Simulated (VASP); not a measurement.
# ScTeI4 (F-43m) in VASP: notebook

ScTeI4 is run at these levels: PBE; tasks: single point, relaxation of cell and atoms.

Everything below comes from runs of VASP 6.6.1. Logs are shortened: lines on timing, memory, paths and dates and some standing lists are left out, and cuts for length are marked.

### Step 1. The cell of the first run

The structure is cubic, space group F-43m (No. 216). The conventional cell has a = 9.594 Å, b = 9.594 Å, c = 9.594 Å, α = 90.00°, β = 90.00°, γ = 90.00°. Within 5.2 Å of Sc (site symmetry -43m) lie 12 I at 3.98 Å and 4 Te at 4.15 Å. Within 5.2 Å of Te (site symmetry -43m) lie 12 I at 3.98 Å and 4 Sc at 4.15 Å. Within 4.4 Å of I (site symmetry 3m) lie 6 I at 3.38 to 3.41 Å and 3 Te at 3.98 Å and 3 Sc at 3.98 Å.

The cell was generated, and may not be a known phase.

### Step 2. Single point, PBE

Contents of INCAR:

```
SYSTEM = ScTeI4
ALGO = Normal
EDIFF = 1E-6
ENCUT = 520
GGA = PE
ISIF = 2
ISMEAR = 0
LASPH = .True.
LCHARG = .True.
LELF = .True.
LREAL = .False.
LVHAR = .True.
LWAVE = .False.
NBANDS = 32
NELM = 100
PREC = Accurate
SIGMA = 0.1
```

Contents of KPOINTS:

```
k-points
0
Gamma
  4 4 4
  0 0 0
```

Contents of POSCAR:

```
ScTeI4
1.0
    0.0000000000      4.7970519000      4.7970519000
    4.7970519000      0.0000000000      4.7970519000
    4.7970519000      4.7970519000      0.0000000000
Sc Te I
1 1 4
Direct
    0.0000000000      0.0000000000      0.0000000000
    0.7500000000      0.7500000000      0.7500000000
    0.8735129800      0.3754956700      0.3754956700
    0.3754956700      0.3754956700      0.3754956700
    0.3754956700      0.8735129800      0.3754956700
    0.3754956700      0.3754956700      0.8735129800
```

Potentials or basis: VASP PAW PBE potentials, release 64 (Sc_sv, Te, I).

Launch:

```console
cat potpaw_PBE.64/Sc_sv/POTCAR potpaw_PBE.64/Te/POTCAR potpaw_PBE.64/I/POTCAR > POTCAR
mpirun -np 1 vasp_std > vasp.out
```

OUTCAR:

```text
SYSTEM = ScTeI4
   EDIFF = 1E-6
   ENCUT = 520
   GGA = PE
   ISIF = 2
   ISMEAR = 0
   LASPH = .True.
   LREAL = .False.
   NELM = 100
   PREC = Accurate

 ion  position               nearest neighbor table
   1  0.000  0.000  0.000-
   2  0.750  0.750  0.750-
   3  0.874  0.375  0.375-   4 3.38   5 3.38   6 3.38   4 3.41   6 3.41   5 3.41
   4  0.375  0.375  0.375-   3 3.38   5 3.38   6 3.38   6 3.41   5 3.41   3 3.41
   5  0.375  0.874  0.375-   3 3.38   4 3.38   6 3.38   6 3.41   4 3.41   3 3.41
   6  0.375  0.375  0.874-   3 3.38   4 3.38   5 3.38   4 3.41   5 3.41   3 3.41

  LATTYP: Found a face centered cubic cell.
 ALAT       =     9.5941038000

  Lattice vectors:

 A1 = (   0.0000000000,   4.7970519000,   4.7970519000)
 A2 = (   4.7970519000,   0.0000000000,   4.7970519000)
 A3 = (   4.7970519000,   4.7970519000,   0.0000000000)

Analysis of symmetry for initial positions (statically):
=====================================================================
 Subroutine PRICEL returns:
 Original cell was already a primitive cell.

 Routine SETGRP: Setting up the symmetry group for a
 face centered cubic supercell.

 Subroutine GETGRP returns: Found 24 space group operations
 (whereof 24 operations were pure point group operations)
 out of a pool of 48 trial point group operations.

The static configuration has the point symmetry T_d .

Analysis of symmetry for dynamics (positions and initial velocities):
=====================================================================
 Subroutine PRICEL returns:
 Original cell was already a primitive cell.

 Routine SETGRP: Setting up the symmetry group for a
 face centered cubic supercell.

 Subroutine GETGRP returns: Found 24 space group operations
 (whereof 24 operations were pure point group operations)
 out of a pool of 48 trial point group operations.

The dynamic configuration has the point symmetry T_d .

 Subroutine INISYM returns: Found 24 space group operations
 (whereof 24 operations are pure point group operations),
 and found     1 'primitive' translations

----------------------------------------------------------------------------------------

                                     Primitive cell

  volume of cell :     220.7767

  direct lattice vectors                    reciprocal lattice vectors
     0.000000000  4.797051900  4.797051900    -0.104230684  0.104230684  0.104230684
     4.797051900  0.000000000  4.797051900     0.104230684 -0.104230684  0.104230684
     4.797051900  4.797051900  0.000000000     0.104230684  0.104230684 -0.104230684

  length of vectors
     6.784055856  6.784055856  6.784055856     0.180532840  0.180532840  0.180532840

  position of ions in fractional coordinates (direct lattice)
     0.000000000  0.000000000  0.000000000
     0.750000000  0.750000000  0.750000000
     0.873512980  0.375495670  0.375495670
     0.375495670  0.375495670  0.375495670
     0.375495670  0.873512980  0.375495670
     0.375495670  0.375495670  0.873512980

  ion indices of the primitive-cell ions
   primitive index   ion index
                 1           1
                 2           2
                 3           3
                 4           4
                 5           5
                 6           6

----------------------------------------------------------------------------------------

 KPOINTS: k-points

Automatic generation of k-mesh.
 Grid dimensions read from file:
 generate k-points for:    4    4    4

 Generating k-lattice:

  Cartesian coordinates                     Fractional coordinates (reciprocal lattice)
    -0.026057671  0.026057671  0.026057671     0.250000000  0.000000000  0.000000000
     0.026057671 -0.026057671  0.026057671     0.000000000  0.250000000  0.000000000
     0.026057671  0.026057671 -0.026057671     0.000000000  0.000000000  0.250000000

  Length of vectors
     0.045133210  0.045133210  0.045133210

  Shift w.r.t. Gamma in fractional coordinates (k-lattice)
     0.000000000  0.000000000  0.000000000

 Subroutine IBZKPT returns following result:
 ===========================================

 Found      8 irreducible k-points:

 Following reciprocal coordinates:
            Coordinates               Weight
  0.000000  0.000000  0.000000      1.000000
  0.250000  0.000000  0.000000      8.000000
  0.500000  0.000000  0.000000      4.000000
  0.250000  0.250000  0.000000      6.000000
  0.500000  0.250000  0.000000     24.000000
 -0.250000  0.250000  0.000000     12.000000
  0.500000  0.500000  0.000000      3.000000
 -0.250000  0.500000  0.250000      6.000000
   k-points           NKPTS =      8   k-points in BZ     NKDIM =      8   number of bands    NBANDS=     32
   number of dos      NEDOS =    301   number of ions     NIONS =      6
   total plane-waves  NPLWV = 125000
   dimension x,y,z NGX =    50 NGY =   50 NGZ =   50
   dimension x,y,z NGXF=   100 NGYF=  100 NGZF=  100
   ions per type =               1   1   4
   NGX,Y,Z   is equivalent  to a cutoff of  12.25, 12.25, 12.25 a.u.
   NGXF,Y,Z  is equivalent  to a cutoff of  24.51, 24.51, 24.51 a.u.
 SYSTEM =  ScTeI4
   PREC   = accura    normal or accurate (medium, high low for compatibility)
   ISTART =      0    job   : 0-new  1-cont  2-samecut
   ICHARG =      2    charge: 1-file 2-atom 10-const
   ISPIN  =      1    spin polarized calculation?
   LNONCOLLINEAR =      F non collinear calculations
   LSORBIT =      F    spin-orbit coupling
   LASPH  =      T    aspherical Exc in radial PAW
   ENCUT  =  520.0 eV  38.22 Ry    6.18 a.u.  12.61 12.61 12.61*2*pi/ulx,y,z
   NELM   =    100;   NELMIN=  2; NELMDL= -5     # of ELM steps
   EDIFF  = 0.1E-05   stopping-criterion for ELM
   LREAL  =      F    real-space projection
   EDIFFG = 0.1E-04   stopping-criterion for IOM
   NSW    =      0    number of steps for IOM
   IBRION =     -1    ionic relax: 0-MD 1-quasi-New 2-CG
   NFREE  =      0    steps in history (QN), initial steepest desc. (CG)
   ISIF   =      2    stress and relaxation
   ISYM   =      2    0-nonsym 1-usesym 2-fastsym
   POTIM  = 0.5000    time-step for ionic-motion
   TEBEG  =    0.0;   TEEND  =   0.0 temperature during run
   PSTRESS=    0.0 pullay stress
   NELECT =      45.0000    total number of electrons
   NUPDOWN=      -1.0000    fix difference up-down
   EMIN   =  10.00;   EMAX   =-10.00  energy-range for DOS
   EFERMI =   0.00;   METHOD = LEGACY
   ISMEAR =     0;   SIGMA  =   0.10  broadening in eV -4-tet -1-fermi 0-gaus
   EFERMI_NEDOS =   21; number of points for ismear=-14 and -15
   IALGO  =     38    algorithm
   IMIX   =      4    mixing-type and parameters
     AMIX     =   0.40;   BMIX     =  1.00
     AMIX_MAG =   1.60;   BMIX_MAG =  1.00
  volume/ion in A,a.u.               =      36.80       248.31
  Fermi-wavevector in a.u.,A,eV,Ry     =   0.963447  1.820651 12.629343  0.928231
  Thomas-Fermi vector in A             =   2.092993
   LORBIT       =      0    0 simple, 1 ext, 2 COOP (PROOUT), +10 PAW based schemes
   GGA     = PE    functional components
   LHFCALC =     F    Hartree Fock is set to
   AEXX    =    0.0000 exact exchange contribution
   IVDW    =     0    specifies the selected vdW correction
   LEPSILON=     F    determine dielectric tensor
   LRPA    =     F    only Hartree local field effects (RPA)
 non-spin polarized calculation
 Gauss-broadening in eV      SIGMA  =   0.10
  energy-cutoff  :      520.00
  volume of cell :      220.78
 maximum number of plane-waves:      5962
   NGX = 25   NGY = 25   NGZ = 25

 number of electron      45.0000000 magnetization

 Free energy of the ion-electron system (eV)
  ---------------------------------------------------
  ext. energy  EPLUGINS =         0.00000000
  ---------------------------------------------------
  free energy    TOTEN  =       -12.39004108 eV

  energy without entropy =      -12.35347620  energy(sigma->0) =      -12.37175864

 E-fermi :   4.2444     XC(G=0):  -8.7369

 val. band max:        4.2130738160   @ k =   0.5000   0.2500   0.0000
 cond. band min:       4.2789356283   @ k =  -0.2500   0.5000   0.2500
 fundamental gap:      0.0658618123
 Fermi energy:         4.2444461985

 k-point     1 :       0.0000    0.0000    0.0000
  band No.  band energies     occupation
      1     -47.5137      2.00000
      2     -26.0796      2.00000
      3     -26.0796      2.00000
      4     -26.0796      2.00000
      5      -9.6907      2.00000
      6      -7.8431      2.00000
[... 24 lines left out ...]
     31       8.5939      0.00000
     32       8.5939      0.00000

 k-point     2 :       0.2500    0.0000    0.0000
  band No.  band energies     occupation
      1     -47.5137      2.00000
      2     -26.0796      2.00000
      3     -26.0796      2.00000
      4     -26.0796      2.00000
      5      -9.5407      2.00000
      6      -8.1300      2.00000
[... 24 lines left out ...]
     31       7.6733      0.00000
     32       8.5878      0.00000

 k-point     3 :       0.5000    0.0000    0.0000
  band No.  band energies     occupation
      1     -47.5137      2.00000
      2     -26.0796      2.00000
      3     -26.0796      2.00000
      4     -26.0796      2.00000
      5      -9.3121      2.00000
      6      -8.4842      2.00000
[... 24 lines left out ...]
     31       8.2583      0.00000
     32       8.7231      0.00000

 k-point     4 :       0.2500    0.2500    0.0000
  band No.  band energies     occupation
      1     -47.5137      2.00000
      2     -26.0796      2.00000
      3     -26.0796      2.00000
      4     -26.0796      2.00000
      5      -9.4817      2.00000
      6      -8.2124      2.00000
[... 24 lines left out ...]
     31       8.0033      0.00000
     32       8.3444      0.00000

 k-point     5 :       0.5000    0.2500    0.0000
  band No.  band energies     occupation
      1     -47.5137      2.00000
      2     -26.0796      2.00000
      3     -26.0796      2.00000
      4     -26.0796      2.00000
      5      -9.2057      2.00000
      6      -8.5982      2.00000
[... 24 lines left out ...]
     31       8.2282      0.00000
     32       8.5425      0.00000

 k-point     6 :      -0.2500    0.2500    0.0000
  band No.  band energies     occupation
      1     -47.5137      2.00000
      2     -26.0796      2.00000
      3     -26.0796      2.00000
      4     -26.0796      2.00000
      5      -9.3210      2.00000
      6      -8.4508      2.00000
[... 24 lines left out ...]
     31       8.1546      0.00000
     32       8.3024      0.00000

 k-point     7 :       0.5000    0.5000    0.0000
  band No.  band energies     occupation
      1     -47.5137      2.00000
      2     -26.0796      2.00000
      3     -26.0796      2.00000
      4     -26.0796      2.00000
      5      -8.9363      2.00000
      6      -8.8976      2.00000
[... 24 lines left out ...]
     31       8.0049      0.00000
     32       8.2884      0.00000

 k-point     8 :      -0.2500    0.5000    0.2500
  band No.  band energies     occupation
      1     -47.5137      2.00000
      2     -26.0796      2.00000
      3     -26.0796      2.00000
      4     -26.0796      2.00000
      5      -8.9350      2.00000
      6      -8.8936      2.00000
[... 24 lines left out ...]
     31       7.9492      0.00000
     32       8.8802      0.00000

------------------------ aborting loop because EDIFF is reached ----------------------------------------

  FORCE on cell =-STRESS in cart. coord.  units (eV):
  Direction    XX          YY          ZZ          XY          YZ          ZX
  --------------------------------------------------------------------------------------
  -------------------------------------------------------------------------------------
  Total       -1.8634748     -1.8634748     -1.8634748     -0.0000000     -0.0000000      0.0000000
  in kB      -13.5232430    -13.5232430    -13.5232430     -0.0000000     -0.0000000      0.0000000
  external PRESSURE =     -13.5232430 kB  Pullay stress =       0.0000000 kB

 VOLUME and BASIS-vectors are now :
 -----------------------------------------------------------------------------
  energy-cutoff  :      520.00
  volume of cell :      220.78
      direct lattice vectors                 reciprocal lattice vectors
     0.000000000  4.797051900  4.797051900    -0.104230684  0.104230684  0.104230684
     4.797051900  0.000000000  4.797051900     0.104230684 -0.104230684  0.104230684
     4.797051900  4.797051900  0.000000000     0.104230684  0.104230684 -0.104230684

 POSITION                                       TOTAL-FORCE (eV/Angst)
 -----------------------------------------------------------------------------------
      0.00000      0.00000      0.00000        -0.000000      0.000000      0.000000
      7.19558      7.19558      7.19558        -0.000000      0.000000      0.000000
      3.60254      5.99156      5.99156        -0.099794      0.099794      0.099794
      3.60254      3.60254      3.60254        -0.099794     -0.099794     -0.099794
      5.99156      3.60254      5.99156         0.099794     -0.099794      0.099794
      5.99156      5.99156      3.60254         0.099794      0.099794     -0.099794
 -----------------------------------------------------------------------------------
    total drift:                                0.000051      0.000051      0.000050

  FREE ENERGIE OF THE ION-ELECTRON SYSTEM (eV)
  ---------------------------------------------------
  free  energy   TOTEN  =       -12.3900410790 eV

  energy  without entropy=      -12.3534761985  energy(sigma->0) =      -12.37175864
```

Run time: 2.4 min. Hardware: 1 thread of Intel Xeon 6975P-C (Granite Rapids), shared host; peak memory 0.36 GiB.

Results:

```
Free energy            : -12.3900 eV
Pressure               : -1.4 GPa
Largest force          : 0.173 eV/Å
Band gap on the k mesh : zero (an odd number of electrons rules out a gap without spin polarisation)
```

Forces on the atoms (eV/Å):
```
Sc   0.000  0.000  0.000
Te   0.000  0.000  0.000
I   -0.100  0.100  0.100
I   -0.100 -0.100 -0.100
I    0.100 -0.100  0.100
I    0.100  0.100 -0.100
```

Caveat: spin-orbit coupling is left out, which moves the levels of the heavy elements; an odd number of electrons without spin polarisation forces a metal; a magnetic or distorted state may lie lower.

[end of part 1 of 2]

The gap in the log of VASP goes by the Fermi energy; the results here count the filled bands.